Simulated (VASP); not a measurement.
# VBiO4 (C2/c) in VASP: single point with PBE

Aim: the single point of VBiO4 with PBE.

All numbers are computed with VASP 6.6.1; they aren't measurements. Logs are shortened: lines on timing, memory, paths and dates and some standing lists are left out, and cuts for length are marked.

## 1. The cell of the first run

The typed cell holds 12 atoms: a = 6.930 Å, b = 6.930 Å, c = 5.165 Å, α = 111.87°, β = 111.87°, γ = 116.39°.

## 2. Single point, PBE

Input file INCAR:

```
SYSTEM = VBiO4
  ALGO = Normal
  EDIFF = 1E-7
  ENCUT = 520
  GGA = PE
  ISIF = 2
  ISMEAR = -1
  LASPH = .True.
  LCHARG = .False.
  LREAL = .False.
  LWAVE = .False.
  NBANDS = 64
  NELM = 60
  PREC = Accurate
  SIGMA = 0.02
```

Input file KPOINTS:

```
k-points
0
Gamma
  6 6 6
  0 0 0
```

Input file POSCAR:

```
VBiO4
1.0
    3.6521150658     -5.8897296092     -0.0358618899
    3.6521150658      5.8897296092     -0.0358618899
   -3.6140612254      0.0000000000      3.6892896140
V Bi O
2 2 8
Direct
    0.8749555317      0.1250444683      0.7500000000
    0.1250444683      0.8749555317      0.2500000000
    0.3749101348      0.6250898652      0.7500000000
    0.6250898652      0.3749101348      0.2500000000
    0.9352685835      0.3415682702      0.6391406101
    0.6584317298      0.0647314165      0.8608593899
    0.0647314165      0.6584317298      0.3608593899
    0.3415682702      0.9352685835      0.1391406101
    0.7979401402      0.7039844995      0.8626922190
    0.2960155005      0.2020598598      0.6373077810
    0.2020598598      0.2960155005      0.1373077810
    0.7039844995      0.7979401402      0.3626922190
```

Potentials or basis: VASP PAW PBE potentials, release 64 (V_sv, Bi_d, O).

On the command line:

```
$ cat potpaw_PBE.64/V_sv/POTCAR potpaw_PBE.64/Bi_d/POTCAR potpaw_PBE.64/O/POTCAR > POTCAR
$ mpirun -np 1 vasp_std > vasp.out
```

OUTCAR:

```text
SYSTEM = VBiO4
   EDIFF = 1E-7
   ENCUT = 520
   GGA = PE
   ISIF = 2
   ISMEAR = -1
   LASPH = .True.
   LREAL = .False.
   NELM = 60
   PREC = Accurate

 ion  position               nearest neighbor table
   1  0.875  0.125  0.750-  11 1.74  12 1.74   5 1.74   6 1.74
   2  0.125  0.875  0.250-   9 1.74  10 1.74   7 1.74   8 1.74
   3  0.375  0.625  0.750-   5 2.45   6 2.45  12 2.45  11 2.45   8 2.51   7 2.51  10 2.51   9 2.51
                             4 3.92   4 3.92   4 3.92   4 3.92
   4  0.625  0.375  0.250-   7 2.45   8 2.45   9 2.45  10 2.45   6 2.51   5 2.51  12 2.51  11 2.51
                             3 3.92   3 3.92   3 3.92   3 3.92
   5  0.935  0.342  0.639-   1 1.74   3 2.45   4 2.51
   6  0.658  0.065  0.861-   1 1.74   3 2.45   4 2.51
   7  0.065  0.658  0.361-   2 1.74   4 2.45   3 2.51
   8  0.342  0.935  0.139-   2 1.74   4 2.45   3 2.51
   9  0.798  0.704  0.863-   2 1.74   4 2.45   3 2.51
  10  0.296  0.202  0.637-   2 1.74   4 2.45   3 2.51
  11  0.202  0.296  0.137-   1 1.74   3 2.45   4 2.51
  12  0.704  0.798  0.363-   1 1.74   3 2.45   4 2.51

  LATTYP: Found a base centered monoclinic cell.
 ALAT       =     7.3045822684
 B/A-ratio  =     1.6126123008
 C/A-ratio  =     0.7070250800
 COS(beta)  =    -0.7067665834

  Lattice vectors:

 A1 = (   3.6521150658,  -5.8897296092,  -0.0358618899)
 A2 = (   3.6521150658,   5.8897296092,  -0.0358618899)
 A3 = (  -3.6140612254,   0.0000000000,   3.6892896140)

Analysis of symmetry for initial positions (statically):
=====================================================================
 Subroutine PRICEL returns:
 Original cell was already a primitive cell.

 Routine SETGRP: Setting up the symmetry group for a
 base centered monoclinic supercell.

 Subroutine GETGRP returns: Found  4 space group operations
 (whereof  2 operations were pure point group operations)
 out of a pool of  4 trial point group operations.

The static configuration has the point symmetry S_2 .
 The point group associated with its full space group is C_2h.

Analysis of symmetry for dynamics (positions and initial velocities):
=====================================================================
 Subroutine PRICEL returns:
 Original cell was already a primitive cell.

 Routine SETGRP: Setting up the symmetry group for a
[... 129 lines left out ...]
   EDIFFG = 0.1E-05   stopping-criterion for IOM
   NSW    =      0    number of steps for IOM
   IBRION =     -1    ionic relax: 0-MD 1-quasi-New 2-CG
   NFREE  =      0    steps in history (QN), initial steepest desc. (CG)
   ISIF   =      2    stress and relaxation
   ISYM   =      2    0-nonsym 1-usesym 2-fastsym
   POTIM  = 0.5000    time-step for ionic-motion
   TEBEG  =    0.0;   TEEND  =   0.0 temperature during run
   PSTRESS=    0.0 pullay stress
   NELECT =     104.0000    total number of electrons
   NUPDOWN=      -1.0000    fix difference up-down
   EMIN   =  10.00;   EMAX   =-10.00  energy-range for DOS
   EFERMI =   0.00;   METHOD = LEGACY
   ISMEAR =    -1;   SIGMA  =   0.02  broadening in eV -4-tet -1-fermi 0-gaus
   EFERMI_NEDOS =   21; number of points for ismear=-14 and -15
   IALGO  =     38    algorithm
   IMIX   =      4    mixing-type and parameters
     AMIX     =   0.40;   BMIX     =  1.00
     AMIX_MAG =   1.60;   BMIX_MAG =  1.00
  volume/ion in A,a.u.               =      13.10        88.40
  Fermi-wavevector in a.u.,A,eV,Ry     =   1.426530  2.695752 27.687706  2.034989
  Thomas-Fermi vector in A             =   2.546797
   LORBIT       =      0    0 simple, 1 ext, 2 COOP (PROOUT), +10 PAW based schemes
   GGA     = PE    functional components
   LHFCALC =     F    Hartree Fock is set to
   AEXX    =    0.0000 exact exchange contribution
   IVDW    =     0    specifies the selected vdW correction
   LEPSILON=     F    determine dielectric tensor
   LRPA    =     F    only Hartree local field effects (RPA)
 non-spin polarized calculation
  energy-cutoff  :      520.00
  volume of cell :      157.19
 maximum number of plane-waves:      4286
 NGX is ok and might be reduce to    54

 number of electron     104.0000010 magnetization

 Free energy of the ion-electron system (eV)
  ---------------------------------------------------
  ext. energy  EPLUGINS =         0.00000000
  ---------------------------------------------------
  free energy    TOTEN  =       -89.03918483 eV

  energy without entropy =      -89.03918483  energy(sigma->0) =      -89.03918483

 E-fermi :   4.7985     XC(G=0): -10.7440

 val. band max:        4.3930295340   @ k =  -0.0000  -0.0000   0.3333
 cond. band min:       6.6158620935   @ k =   0.1667   0.1667   0.1667
 fundamental gap:      2.2228325595
 Fermi energy:         4.7984547813

 k-point     1 :       0.0000    0.0000    0.0000
  band No.  band energies     occupation
      1     -59.8178      2.00000
      2     -59.8172      2.00000
      3     -33.7526      2.00000
      4     -33.7522      2.00000
      5     -33.7507      2.00000
      6     -33.7503      2.00000
[... 1597 lines left out ...]
     63       9.4362      0.00000
     64       9.7523      0.00000

 [... further k-points ...]
[... 5 lines left out ...]
  --------------------------------------------------------------------------------------
  -------------------------------------------------------------------------------------
  Total        0.6179152      0.4025254      0.5927722      0.0000000      0.0000000     -0.0101952
  in kB        6.2983197      4.1028831      6.0420412      0.0000000      0.0000000     -0.1039180
  external PRESSURE =       5.4810813 kB  Pullay stress =       0.0000000 kB

 VOLUME and BASIS-vectors are now :
 -----------------------------------------------------------------------------
  energy-cutoff  :      520.00
  volume of cell :      157.19
      direct lattice vectors                 reciprocal lattice vectors
     3.652115066 -5.889729609 -0.035861890     0.138236702 -0.084893541  0.135417914
     3.652115066  5.889729609 -0.035861890     0.138236702  0.084893541  0.135417914
    -3.614061225  0.000000000  3.689289614     0.002687471  0.000000000  0.273687563

 POSITION                                       TOTAL-FORCE (eV/Angst)
 -----------------------------------------------------------------------------------
      0.94157     -4.41677      2.73111         0.000000      0.000414     -0.000000
      2.74860      4.41677      0.88646         0.000000     -0.000414     -0.000000
      0.94157      1.47349      2.73111         0.000000     -0.000444     -0.000000
      2.74860     -1.47349      0.88646         0.000000      0.000444     -0.000000
      2.35326     -3.49673      2.31219         0.106674      0.071878     -0.033379
     -0.47012     -3.49673      3.15003        -0.106674      0.071878      0.033379
      1.33691      3.49673      1.30538        -0.106674     -0.071878      0.033379
      4.16029      3.49673      0.46754         0.106674     -0.071878     -0.033379
      2.36738     -0.55337      3.12886        -0.033804      0.072889     -0.107561
     -0.48424     -0.55337      2.33335         0.033804      0.072889      0.107561
      1.32279      0.55337      0.48871         0.033804     -0.072889      0.107561
      4.17441      0.55337      1.28421        -0.033804     -0.072889     -0.107561
 -----------------------------------------------------------------------------------
    total drift:                                0.000000      0.000000     -0.000000

  FREE ENERGIE OF THE ION-ELECTRON SYSTEM (eV)
  ---------------------------------------------------
  free  energy   TOTEN  =       -89.0391848338 eV

  energy  without entropy=      -89.0391848337  energy(sigma->0) =      -89.03918483
```

OSZICAR:

```text
N       E                     dE             d eps       ncg     rms          rms(c)
DAV:   1     0.156135014834E+04    0.15614E+04   -0.55438E+04  8776   0.192E+03
DAV:   2     0.169492513514E+03   -0.13919E+04   -0.13311E+04  8856   0.588E+02
DAV:   3    -0.967511637599E+02   -0.26624E+03   -0.25237E+03 10880   0.237E+02
[... 12 lines left out ...]
DAV:  16    -0.890391921234E+02   -0.10643E-04   -0.12362E-04 12928   0.589E-02    0.415E-02
DAV:  17    -0.890391864526E+02    0.56708E-05   -0.13357E-05  9888   0.261E-02    0.104E-02
DAV:  18    -0.890391851234E+02    0.13293E-05   -0.12381E-06  9736   0.916E-03    0.355E-03
DAV:  19    -0.890391848366E+02    0.28680E-06   -0.56402E-07  9648   0.572E-03    0.165E-03
DAV:  20    -0.890391848338E+02    0.28012E-08   -0.10220E-07  5704   0.200E-03
   1 F= -.89039185E+02 E0= -.89039185E+02  d E =-.282371E-10
```

Run time: 28 min. Hardware: 1 thread of Oxide Virtual Turin-like, shared host; peak memory 0.66 GiB.

What came out:

| Quantity | Value |
| --- | --- |
| Free energy | -89.0392 eV |
| Pressure | 0.5 GPa |
| Largest force | 0.134 eV/Å |
| Band gap on the k mesh | 2.22 eV (least direct gap 2.29 eV) |

Forces in eV/Å, atoms in the order of the input:
```
V    0.000  0.000  0.000
V    0.000  0.000  0.000
Bi   0.000  0.000  0.000
Bi   0.000  0.000  0.000
O    0.107  0.072 -0.033
O   -0.107  0.072  0.033
O   -0.107 -0.072  0.033
O    0.107 -0.072 -0.033
O   -0.034  0.073 -0.108
O    0.034  0.073  0.108
O    0.034 -0.073  0.108
O   -0.034 -0.073 -0.108
```

Stress tensor (GPa, compression positive):
```
 0.63  0.00 -0.01
 0.00  0.41  0.00
-0.01  0.00  0.60
```

Caveat: spin-orbit coupling is left out, which moves the levels of the heavy elements.
